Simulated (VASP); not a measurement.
# Al in VASP: single point with PBEsol

Aim: the single point of Al with PBEsol.

Program: VASP 6.6.1. These are calculated values, not measurements. Logs are shortened: lines on timing, memory, paths and dates and some standing lists are left out, and cuts for length are marked.

### Step 1. The cell of the first run

The cell holds a slab with vacuum, 6 atoms: a = 2.926 Å, b = 2.926 Å, c = 32.974 Å, α = 90.00°, β = 90.00°, γ = 120.00°.

### Step 2. Single point, PBEsol

File INCAR:

```
SYSTEM = Al
PREC = Accurate
ENCUT = 400
EDIFF = 1E-6
ISMEAR = 1
SIGMA = 0.1
LREAL = .FALSE.
LASPH = .TRUE.
NELM = 120
ALGO = Normal
ISIF = 2
LWAVE = .FALSE.
LCHARG = .FALSE.
LDIPOL = .TRUE.
IDIPOL = 3
DIPOL = 0.5 0.5 0.641
GGA = PS
NBANDS = 18
GGA_COMPAT = .FALSE.
NELMDL = -8
```

File KPOINTS:

```
Automatic mesh
0
G
  15 15 1
  0 0 0
```

File POSCAR:

```
Al
1.0
    2.9261087191      0.0000000000      0.0000000000
   -1.4630543596      2.5340844850      0.0000000000
    0.0000000000      0.0000000000     32.9743841034
Al
6
Direct
    0.6666666667      0.3333333333      0.4677290336
    0.3333333333      0.6666666667      0.5367747760
    1.0000000000      0.0000000000      0.6062919936
    0.6666666667      0.3333333333      0.6752520900
    0.3333333333      0.6666666667      0.7440443858
    1.0000000000      0.0000000000      0.8135729549
```

Potentials or basis: VASP PAW PBE potentials, release 64 (Al).

Command:

```console
> cat potpaw_PBE.64/Al/POTCAR > POTCAR
> mpirun -np 1 vasp_std > vasp.out
```

OUTCAR:

```text
SYSTEM = Al
   PREC = Accurate
   ENCUT = 400
   EDIFF = 1E-6
   ISMEAR = 1
   LREAL = .FALSE.
   LASPH = .TRUE.
   NELM = 120
   ISIF = 2
   GGA = PS
   NELMDL = -8

 ion  position               nearest neighbor table
   1  0.667  0.333  0.468-   2 2.84   2 2.84   2 2.84
   2  0.333  0.667  0.537-   1 2.84   1 2.84   1 2.84   3 2.85   3 2.85   3 2.85
   3  0.000  0.000  0.606-   4 2.83   4 2.83   4 2.83   2 2.85   2 2.85   2 2.85
   4  0.667  0.333  0.675-   5 2.83   5 2.83   5 2.83   3 2.83   3 2.83   3 2.83
   5  0.333  0.667  0.744-   4 2.83   4 2.83   4 2.83   6 2.85   6 2.85   6 2.85
   6  0.000  0.000  0.814-   5 2.85   5 2.85   5 2.85

  LATTYP: Found a hexagonal cell.
 ALAT       =     2.9261087191
 C/A-ratio  =    11.2690221960

  Lattice vectors:

 A1 = (   2.9261087191,   0.0000000000,   0.0000000000)
 A2 = (  -1.4630543596,   2.5340844850,   0.0000000000)
 A3 = (   0.0000000000,   0.0000000000,  32.9743841034)

Analysis of symmetry for initial positions (statically):
=====================================================================
 Subroutine PRICEL returns:
 Original cell was already a primitive cell.

 Routine SETGRP: Setting up the symmetry group for a
 hexagonal supercell.

 Subroutine GETGRP returns: Found  6 space group operations
 (whereof  6 operations were pure point group operations)
 out of a pool of 24 trial point group operations.

The static configuration has the point symmetry C_3v.

Analysis of symmetry for dynamics (positions and initial velocities):
=====================================================================
 Subroutine PRICEL returns:
 Original cell was already a primitive cell.

 Routine SETGRP: Setting up the symmetry group for a
 hexagonal supercell.

 Subroutine GETGRP returns: Found  6 space group operations
 (whereof  6 operations were pure point group operations)
 out of a pool of 24 trial point group operations.

The dynamic configuration has the point symmetry C_3v.

 Subroutine INISYM returns: Found  6 space group operations
 (whereof  6 operations are pure point group operations),
 and found     1 'primitive' translations

----------------------------------------------------------------------------------------
[... 108 lines left out ...]
   ISYM   =      2    0-nonsym 1-usesym 2-fastsym
   POTIM  = 0.5000    time-step for ionic-motion
   TEBEG  =    0.0;   TEEND  =   0.0 temperature during run
   PSTRESS=    0.0 pullay stress
   NELECT =      18.0000    total number of electrons
   NUPDOWN=      -1.0000    fix difference up-down
   EMIN   =  10.00;   EMAX   =-10.00  energy-range for DOS
   EFERMI =   0.00;   METHOD = LEGACY
   ISMEAR =     1;   SIGMA  =   0.10  broadening in eV -4-tet -1-fermi 0-gaus
   EFERMI_NEDOS =   21; number of points for ismear=-14 and -15
   IALGO  =     38    algorithm
   IMIX   =      4    mixing-type and parameters
     AMIX     =   0.40;   BMIX     =  1.00
     AMIX_MAG =   1.60;   BMIX_MAG =  1.00
  volume/ion in A,a.u.               =      40.75       275.00
  Fermi-wavevector in a.u.,A,eV,Ry     =   0.686124  1.296587  6.405171  0.470767
  Thomas-Fermi vector in A             =   1.766263
   LORBIT       =      0    0 simple, 1 ext, 2 COOP (PROOUT), +10 PAW based schemes
   GGA     = PS    functional components
   LHFCALC =     F    Hartree Fock is set to
   AEXX    =    0.0000 exact exchange contribution
   IVDW    =     0    specifies the selected vdW correction
   LEPSILON=     F    determine dielectric tensor
   LRPA    =     F    only Hartree local field effects (RPA)
 non-spin polarized calculation
 Methfessel and Paxton  Order N= 1 SIGMA  =   0.10
  energy-cutoff  :      400.00
  volume of cell :      244.51
 maximum number of plane-waves:      4475
 NGX is ok and might be reduce to    20

 dipolmoment           0.000000      0.000000      0.000259 electrons x Angstroem

 number of electron      18.0000000 magnetization

 dipolmoment           0.000000      0.000000     -0.000288 electrons x Angstroem

 Free energy of the ion-electron system (eV)
  ---------------------------------------------------
  ext. energy  EPLUGINS =         0.00000000
  ---------------------------------------------------
  free energy    TOTEN  =       -23.53134486 eV

  energy without entropy =      -23.52763574  energy(sigma->0) =      -23.53010849

 E-fermi :   0.7930     XC(G=0):  -4.7962

 val. band max:        0.7920437164   @ k =   0.2667   0.1333   0.0000
 cond. band min:       0.8264043260   @ k =   0.2000   0.0667   0.0000
 fundamental gap:      0.0343606096
 Fermi energy:         0.7930460684

 k-point     1 :       0.0000    0.0000    0.0000
  band No.  band energies     occupation
      1      -9.9918      2.00000
      2      -9.4633      2.00000
      3      -8.6140      2.00000
      4      -7.4526      2.00000
      5      -5.9958      2.00000
      6      -4.2133      2.00000
[... 481 lines left out ...]
      5      -2.4311      2.00000
      6      -2.3445      2.00000
[... 10 lines left out ...]
     17       3.5062      0.00000
     18       3.5763      0.00000

 [... further k-points ...]

------------------------ aborting loop because EDIFF is reached ----------------------------------------

 vacuum level on the upper side and lower side of the slab       (xc-potential included)        -0.033        -0.024

  FORCE on cell =-STRESS in cart. coord.  units (eV):
  Direction    XX          YY          ZZ          XY          YZ          ZX
  --------------------------------------------------------------------------------------
  -------------------------------------------------------------------------------------
  Total       -3.8671725     -3.8671725     -0.0904348      0.0000000     -0.0000000     -0.0000000
  in kB      -25.3405415    -25.3405415     -0.5925952      0.0000000     -0.0000000     -0.0000000
  external PRESSURE =     -17.0912261 kB  Pullay stress =       0.0000000 kB

 VOLUME and BASIS-vectors are now :
 -----------------------------------------------------------------------------
  energy-cutoff  :      400.00
  volume of cell :      244.51
      direct lattice vectors                 reciprocal lattice vectors
     2.926108719  0.000000000  0.000000000     0.341750801  0.197309917  0.000000000
    -1.463054360  2.534084485  0.000000000     0.000000000  0.394619834  0.000000000
     0.000000000  0.000000000 32.974384103     0.000000000  0.000000000  0.030326571

 POSITION                                       TOTAL-FORCE (eV/Angst)
 -----------------------------------------------------------------------------------
      1.46305      0.84469     15.42308         0.000000     -0.000000     -0.058002
     -0.00000      1.68939     17.69982        -0.000000      0.000000      0.116141
      0.00000      0.00000     19.99211         0.000000     -0.000000     -0.010824
      1.46305      0.84469     22.26602        -0.000000     -0.000000     -0.052202
     -0.00000      1.68939     24.53441        -0.000000     -0.000000     -0.004474
      0.00000      0.00000     26.82707        -0.000000     -0.000000      0.009361
 -----------------------------------------------------------------------------------
    total drift:                               -0.000000     -0.000000     -0.000017

  FREE ENERGIE OF THE ION-ELECTRON SYSTEM (eV)
  ---------------------------------------------------
  free  energy   TOTEN  =       -23.5313448633 eV

  energy  without entropy=      -23.5276357448  energy(sigma->0) =      -23.53010849

 vacuum level on the upper side and lower side of the slab         4.855         4.867
```

stdout:

```text
POSCAR found type information on POSCAR Al
 POSCAR found :  1 types and       6 ions
 scaLAPACK will be used
 -----------------------------------------------------------------------------
|                                                                             |
|                                                                             |
|     You enforced a specific xc type in the INCAR file but a different       |
|     I HOPE YOU KNOW WHAT YOU ARE DOING!                                     |
|                                                                             |
 -----------------------------------------------------------------------------

 LDA part: xc-table for (Slater+PW92), standard interpolation
 POSCAR, INCAR and KPOINTS ok, starting setup
 FFT: planning ... GRIDC
 FFT: planning ... GRID_SOFT
 FFT: planning ... GRID
 WAVECAR not read
 entering main loop
```

Run time: 3.2 min. Hardware: 1 thread of Intel Xeon 8481C, shared host; peak memory 0.28 GiB.

Results:

```
Free energy            : -23.5313 eV
Largest force          : 0.116 eV/Å
Band gap on the k mesh : zero (bands 9 and 10 overlap by 3.33 eV)
```

Forces on the atoms (eV/Å):
```
Al   0.000  0.000 -0.058
Al   0.000  0.000  0.116
Al   0.000  0.000 -0.011
Al   0.000  0.000 -0.052
Al   0.000  0.000 -0.004
Al   0.000  0.000  0.009
```

Levels at points of the mesh, in eV from the Fermi level:
```csv
k point,band 5,band 6,band 7,band 8,band 9,band 10,band 11,band 12,band 13,band 14
"(0.00, 0.00, 0.00)",-6.79,-5.01,-3.37,-1.17,0.94,2.78,3.81,4.36,4.37,5.42
```

Caveat: the PAW data sets were made with another functional, which shifts forces and pressure a little.

The gap in the log of VASP goes by the Fermi energy; the results here count the filled bands.